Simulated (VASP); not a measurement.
# InP in VASP: further runs, part 2 of 2

VASP 6.6.1. Earlier steps stand in the parts before.

## 3. Single point, PBE

Input file INCAR:

```
PREC     = Accurate       # precision mode
ENCUT    = 400            # plane-wave cutoff, eV
EDIFF    = 1E-6           # SCF threshold, eV
ISMEAR   = 0              # smearing method
SIGMA    = 0.01           # smearing width, eV
LREAL    = F              # projectors in reciprocal space
LASPH    = T              # aspherical terms in the spheres
NELM     = 120            # most SCF steps
ALGO     = Normal         # electronic algorithm
ISIF     = 2              # what is computed and relaxed
LWAVE    = F              # write WAVECAR
LCHARG   = T              # write CHGCAR
LDIPOL   = T            
IDIPOL   = 3            
DIPOL    = 0.5 0.5 0.333
GGA      = PE             # functional
LELF     = T              # ELF
LVHAR    = T            
LVACPOTAV= T            
NBANDS   = 16             # bands
GGA_COMPAT= F            
NELMDL   = -8
```

Input file KPOINTS:

```
Automatic mesh
0
Gamma
  5 5 1
```

Input file POSCAR:

```
InP
1.0
    4.1978212080      0.0000000000      0.0000000000
   -2.0989106040      3.6354198067      0.0000000000
    0.0000000000      0.0000000000     24.6000000000
In P
1 1
Direct
    0.3333333333      0.6666666667      0.3250095251
    0.6666666667      0.3333333333      0.3416571415
```

Potentials or basis: VASP PAW PBE potentials, release 64 (In_d, P).

Run with:

```
> cat potpaw_PBE.64/In_d/POTCAR potpaw_PBE.64/P/POTCAR > POTCAR
> mpirun -np 1 vasp_std > vasp.out
```

OUTCAR:

```text
PREC = Accurate
   ENCUT = 400
   EDIFF = 1E-6
   ISMEAR = 0
   LREAL = F
   LASPH = T
   NELM = 120
   ISIF = 2
   GGA = PE
   NELMDL = -8

 ion  position               nearest neighbor table
   1  0.333  0.667  0.325-   2 2.46   2 2.46   2 2.46
   2  0.667  0.333  0.342-   1 2.46   1 2.46   1 2.46

  LATTYP: Found a hexagonal cell.
 ALAT       =     4.1978212080
 C/A-ratio  =     5.8601828856

  Lattice vectors:

 A1 = (   4.1978212080,   0.0000000000,   0.0000000000)
 A2 = (  -2.0989106040,   3.6354198067,   0.0000000000)
 A3 = (   0.0000000000,   0.0000000000,  24.6000000000)

Analysis of symmetry for initial positions (statically):
=====================================================================
 Subroutine PRICEL returns:
 Original cell was already a primitive cell.

 Routine SETGRP: Setting up the symmetry group for a
 hexagonal supercell.

 Subroutine GETGRP returns: Found  6 space group operations
 (whereof  6 operations were pure point group operations)
 out of a pool of 24 trial point group operations.

The static configuration has the point symmetry C_3v.

Analysis of symmetry for dynamics (positions and initial velocities):
=====================================================================
 Subroutine PRICEL returns:
 Original cell was already a primitive cell.

 Routine SETGRP: Setting up the symmetry group for a
 hexagonal supercell.

 Subroutine GETGRP returns: Found  6 space group operations
 (whereof  6 operations were pure point group operations)
 out of a pool of 24 trial point group operations.

The dynamic configuration has the point symmetry C_3v.

 Subroutine INISYM returns: Found  6 space group operations
 (whereof  6 operations are pure point group operations),
 and found     1 'primitive' translations

----------------------------------------------------------------------------------------

                                     Primitive cell

  volume of cell :     375.4167

  direct lattice vectors                    reciprocal lattice vectors
     4.197821208  0.000000000  0.000000000     0.238218816  0.137535698  0.000000000
    -2.098910604  3.635419807  0.000000000     0.000000000  0.275071396  0.000000000
     0.000000000  0.000000000 24.600000000     0.000000000  0.000000000  0.040650407

  length of vectors
     4.197821208  4.197821208 24.600000000     0.275071396  0.275071396  0.040650407

  position of ions in fractional coordinates (direct lattice)
     0.333333333  0.666666667  0.325009525
     0.666666667  0.333333333  0.341657142

  ion indices of the primitive-cell ions
   primitive index   ion index
                 1           1
                 2           2

----------------------------------------------------------------------------------------

 KPOINTS: Automatic mesh

Automatic generation of k-mesh.
 Grid dimensions read from file:
 generate k-points for:    5    5    1

 Generating k-lattice:

  Cartesian coordinates                     Fractional coordinates (reciprocal lattice)
     0.047643763  0.027507140  0.000000000     0.200000000  0.000000000  0.000000000
     0.000000000  0.055014279  0.000000000     0.000000000  0.200000000  0.000000000
     0.000000000  0.000000000  0.040650407     0.000000000  0.000000000  1.000000000

  Length of vectors
     0.055014279  0.055014279  0.040650407

  Shift w.r.t. Gamma in fractional coordinates (k-lattice)
     0.000000000  0.000000000  0.000000000

 Subroutine IBZKPT returns following result:
 ===========================================

 Found      5 irreducible k-points:

 Following reciprocal coordinates:
            Coordinates               Weight
  0.000000  0.000000  0.000000      1.000000
  0.200000 -0.000000  0.000000      6.000000
  0.400000 -0.000000  0.000000      6.000000
  0.200000  0.200000  0.000000      6.000000
  0.400000  0.200000  0.000000      6.000000
   k-points           NKPTS =      5   k-points in BZ     NKDIM =      5   number of bands    NBANDS=     16
   number of dos      NEDOS =    301   number of ions     NIONS =      2
   total plane-waves  NPLWV = 125440
   dimension x,y,z NGX =    28 NGY =   28 NGZ =  160
   dimension x,y,z NGXF=    56 NGYF=   56 NGZF=  320
   ions per type =               1   1
   NGX,Y,Z   is equivalent  to a cutoff of  11.09, 11.09, 10.81 a.u.
   NGXF,Y,Z  is equivalent  to a cutoff of  22.18, 22.18, 21.63 a.u.
 SYSTEM =  unknown system
   PREC   = accura    normal or accurate (medium, high low for compatibility)
   ISTART =      0    job   : 0-new  1-cont  2-samecut
   ICHARG =      2    charge: 1-file 2-atom 10-const
   ISPIN  =      1    spin polarized calculation?
   LNONCOLLINEAR =      F non collinear calculations
   LSORBIT =      F    spin-orbit coupling
   LASPH  =      T    aspherical Exc in radial PAW
   ENCUT  =  400.0 eV  29.40 Ry    5.42 a.u.   6.85  6.85 40.12*2*pi/ulx,y,z
   NELM   =    120;   NELMIN=  2; NELMDL= -8     # of ELM steps
   EDIFF  = 0.1E-05   stopping-criterion for ELM
   LREAL  =      F    real-space projection
   EDIFFG = 0.1E-04   stopping-criterion for IOM
   NSW    =      0    number of steps for IOM
   IBRION =     -1    ionic relax: 0-MD 1-quasi-New 2-CG
   NFREE  =      0    steps in history (QN), initial steepest desc. (CG)
   ISIF   =      2    stress and relaxation
   ISYM   =      2    0-nonsym 1-usesym 2-fastsym
   POTIM  = 0.5000    time-step for ionic-motion
   TEBEG  =    0.0;   TEEND  =   0.0 temperature during run
   PSTRESS=    0.0 pullay stress
   NELECT =      18.0000    total number of electrons
   NUPDOWN=      -1.0000    fix difference up-down
   EMIN   =  10.00;   EMAX   =-10.00  energy-range for DOS
   EFERMI =   0.00;   METHOD = LEGACY
   ISMEAR =     0;   SIGMA  =   0.01  broadening in eV -4-tet -1-fermi 0-gaus
   EFERMI_NEDOS =   21; number of points for ismear=-14 and -15
   IALGO  =     38    algorithm
   IMIX   =      4    mixing-type and parameters
     AMIX     =   0.40;   BMIX     =  1.00
     AMIX_MAG =   1.60;   BMIX_MAG =  1.00
  volume/ion in A,a.u.               =     187.71      1266.72
  Fermi-wavevector in a.u.,A,eV,Ry     =   0.594741  1.123897  4.812608  0.353717
  Thomas-Fermi vector in A             =   1.644439
   LORBIT       =      0    0 simple, 1 ext, 2 COOP (PROOUT), +10 PAW based schemes
   GGA     = PE    functional components
   LHFCALC =     F    Hartree Fock is set to
   AEXX    =    0.0000 exact exchange contribution
   IVDW    =     0    specifies the selected vdW correction
   LEPSILON=     F    determine dielectric tensor
   LRPA    =     F    only Hartree local field effects (RPA)
 non-spin polarized calculation
 Gauss-broadening in eV      SIGMA  =   0.01
  energy-cutoff  :      400.00
  volume of cell :      375.42
 maximum number of plane-waves:      6848
 NGX is ok and might be reduce to    28
   NGX = 13   NGY = 13   NGZ = 81

 dipolmoment           0.000000      0.000000     -0.000004 electrons x Angstroem

 number of electron      18.0000007 magnetization

 dipolmoment           0.000000      0.000000      0.070632 electrons x Angstroem

 Free energy of the ion-electron system (eV)
  ---------------------------------------------------
  ext. energy  EPLUGINS =         0.00000000
  ---------------------------------------------------
  free energy    TOTEN  =        -7.50948763 eV

  energy without entropy =       -7.50948763  energy(sigma->0) =       -7.50948763

 E-fermi :  -3.8562     XC(G=0):  -1.7624

 val. band max:       -3.9164728604   @ k =   0.4000   0.2000   0.0000
 cond. band min:      -2.7739898472   @ k =   0.0000   0.0000   0.0000
 fundamental gap:      1.1424830132
 Fermi energy:        -3.8561658797

 k-point     1 :       0.0000    0.0000    0.0000
  band No.  band energies     occupation
      1     -17.9971      2.00000
      2     -17.8446      2.00000
      3     -17.8446      2.00000
      4     -17.7401      2.00000
      5     -17.7401      2.00000
      6     -13.9725      2.00000
[... 8 lines left out ...]
     15       1.3121      0.00000
     16       1.7759      0.00000
[... 58 lines left out ...]
 k-point     5 :       0.4000    0.2000    0.0000
  band No.  band energies     occupation
      1     -17.9636      2.00000
      2     -17.8494      2.00000
      3     -17.7997      2.00000
      4     -17.7581      2.00000
      5     -17.7191      2.00000
      6     -12.5164      2.00000
[... 8 lines left out ...]
     15       3.9932      0.00000
     16       4.2167      0.00000

------------------------ aborting loop because EDIFF is reached ----------------------------------------

  FORCE on cell =-STRESS in cart. coord.  units (eV):
  Direction    XX          YY          ZZ          XY          YZ          ZX
  --------------------------------------------------------------------------------------
  -------------------------------------------------------------------------------------
  Total        0.6072380      0.6072380      0.0385536      0.0000000      0.0000000      0.0000000
  in kB        2.5915282      2.5915282      0.1645364      0.0000000      0.0000000      0.0000000
  external PRESSURE =       1.7825309 kB  Pullay stress =       0.0000000 kB

 VOLUME and BASIS-vectors are now :
 -----------------------------------------------------------------------------
  energy-cutoff  :      400.00
  volume of cell :      375.42
      direct lattice vectors                 reciprocal lattice vectors
     4.197821208  0.000000000  0.000000000     0.238218816  0.137535698  0.000000000
    -2.098910604  3.635419807  0.000000000     0.000000000  0.275071396  0.000000000
     0.000000000  0.000000000 24.600000000     0.000000000  0.000000000  0.040650407

 POSITION                                       TOTAL-FORCE (eV/Angst)
 -----------------------------------------------------------------------------------
     -0.00000      2.42361      7.99523        -0.000000      0.000000     -0.141214
      2.09891      1.21181      8.40477         0.000000     -0.000000      0.141214
 -----------------------------------------------------------------------------------
    total drift:                                0.000001     -0.000001     -0.000037

  FREE ENERGIE OF THE ION-ELECTRON SYSTEM (eV)
  ---------------------------------------------------
  free  energy   TOTEN  =        -7.5094876262 eV

  energy  without entropy=       -7.5094876262  energy(sigma->0) =       -7.50948763

 vacuum level on the upper side and lower side of the slab         1.761         0.923
```

It took 86 s on 1 thread of Intel Xeon 8481C, shared host; peak memory 0.34 GiB.

Results:

| Quantity | Value |
| --- | --- |
| Free energy | -7.5095 eV |
| Largest force | 0.141 eV/Å |
| Band gap on the k mesh | 1.14 eV (least direct gap 1.29 eV) |

Forces on the atoms (eV/Å):
```
In   0.000  0.000 -0.141
P    0.000  0.000  0.141
```

Levels at points of the mesh, in eV from the valence-band top:
```csv
k point,band 6,band 7,band 8,band 9,band 10,band 11,band 12,band 13
"(0.00, 0.00, 0.00)",-10.06,-1.79,-0.15,-0.15,1.14,3.81,5.02,5.04
```

Caveat: spin-orbit coupling is left out, which moves the levels of the heavy elements.
